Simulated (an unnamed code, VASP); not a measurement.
AlAuC4N4 in VASP and in the unnamed code

INCAR

```
SYSTEM = AlAuC4N4
  PREC = Accurate
  ENCUT = 600
  EDIFF = 1E-6
  ISMEAR = 0
  SIGMA = 0.1
  LREAL = .FALSE.
  LASPH = .TRUE.
  NELM = 100
  ALGO = Normal
  ISIF = 3
  LWAVE = .FALSE.
  LCHARG = .FALSE.
  GGA = PE
  IBRION = 2
  NSW = 90
  EDIFFG = -0.04
```

KPOINTS

```
Automatic mesh
0
G
  4 4 4
  0 0 0
```

The input POSCAR:

```
AlAuC4N4
1.0
    5.8341244700      0.0000000000      0.0000000000
    0.0000000000      5.8341244700      0.0000000000
    0.0000000000      0.0000000000      5.8341244700
Al C Au N
1 4 1 4
Direct
    0.0000000000      0.0000000000      0.0000000000
    0.1855517100      0.1855517100      0.1855517100
    0.1855517100      0.8144482900      0.8144482900
    0.8144482900      0.1855517100      0.8144482900
    0.8144482900      0.8144482900      0.1855517100
    0.5000000000      0.5000000000      0.5000000000
    0.3013359700      0.3013359700      0.3013359700
    0.3013359700      0.6986640300      0.6986640300
    0.6986640300      0.3013359700      0.6986640300
    0.6986640300      0.6986640300      0.3013359700
```

Input for the unnamed code:

```yaml
crystal:
  lattice:
    - [5.83412447, 0.0, 0.0]
    - [0.0, 5.83412447, 0.0]
    - [0.0, 0.0, 5.83412447]
  atoms:
    - { symbol: Al, position: [0.0, 0.0, 0.0] }
    - { symbol: C, position: [0.18555171, 0.18555171, 0.18555171] }
    - { symbol: C, position: [0.18555171, 0.81444829, 0.81444829] }
    - { symbol: C, position: [0.81444829, 0.18555171, 0.81444829] }
    - { symbol: C, position: [0.81444829, 0.81444829, 0.18555171] }
    - { symbol: Au, position: [0.5, 0.5, 0.5] }
    - { symbol: "N", position: [0.30133597, 0.30133597, 0.30133597] }
    - { symbol: "N", position: [0.30133597, 0.69866403, 0.69866403] }
    - { symbol: "N", position: [0.69866403, 0.30133597, 0.69866403] }
    - { symbol: "N", position: [0.69866403, 0.69866403, 0.30133597] }
basis:
  ecutwfc: 420
kpoints:
  mp_grid: { grid: [4, 4, 4] }
hamiltonian:
  xc: pbe
scf:
  occupations: { method: gaussian, width: 0.1 }
  lower_state_search: "off"
output:
  forces: true
  stress: true
  eigenvalues: true
relax:
  adjacent_minimum: "off"
  f_tol: 0.04
  max_steps: 70
  cell: { stress_tol: 0.4 }
```

Alike in both runs: task relaxation of cell and atoms; functional PBE; k mesh 4 × 4 × 4; occupations gaussian, width 0.1 eV; no spin polarisation.

```csv
,VASP,unnamed code
version,VASP 6.6.1,unnamed code
potentials or method,"VASP PAW PBE potentials, release 64 (Al, C, Au, N), cutoff 600 eV","scalar-relativistic, plane waves, PAW"
valence electrons in the cell,50,58
```

VASP gave:

| Item | Value |
| --- | --- |
| gap on the k mesh at the Fermi level, each at its own relaxed structure (eV) | 3.47 |
| relaxed volume (Å³/atom) | 23.21 |
| relaxed cell length with the largest relative difference (Å) | 6.145 |

Question: Which values does the unnamed code return?

Answer: gap on the k mesh at the Fermi level, each at its own relaxed structure (eV): 3.48; relaxed volume (Å³/atom): 23.18; relaxed cell length with the largest relative difference (Å): 6.143.

VASP's potentials hold 50 valence electrons a cell and the unnamed code's 58, so a difference there can come from the potentials and not from the codes.

Neither program's run includes spin-orbit coupling. Noted on VASP's run: the standard files for N, O and F lose accuracy on very short bonds; the volume moved by over 15 %.

Time and hardware:

|  | VASP | unnamed code |
| --- | --- | --- |
| wall time | not given | 35 s |
| run on | 1 core | 1 thread |
| processor | Intel Xeon 6975P-C (Granite Rapids) | Intel Xeon Platinum 8488C (Sapphire Rapids) |
| launch command | `mpirun -np 1 vasp_std > vasp.out` | `dft run input.yaml --threads 1 --pin off --max-ram 2560MiB --backend cpu --events-out ev --progress --plain --runs-dir out` |

Each time is that of a single run on a shared host, so it is rough. The unnamed code's time covers its whole relaxation, of 7 steps. The unnamed code was a development build. These times show the scale of the cost.
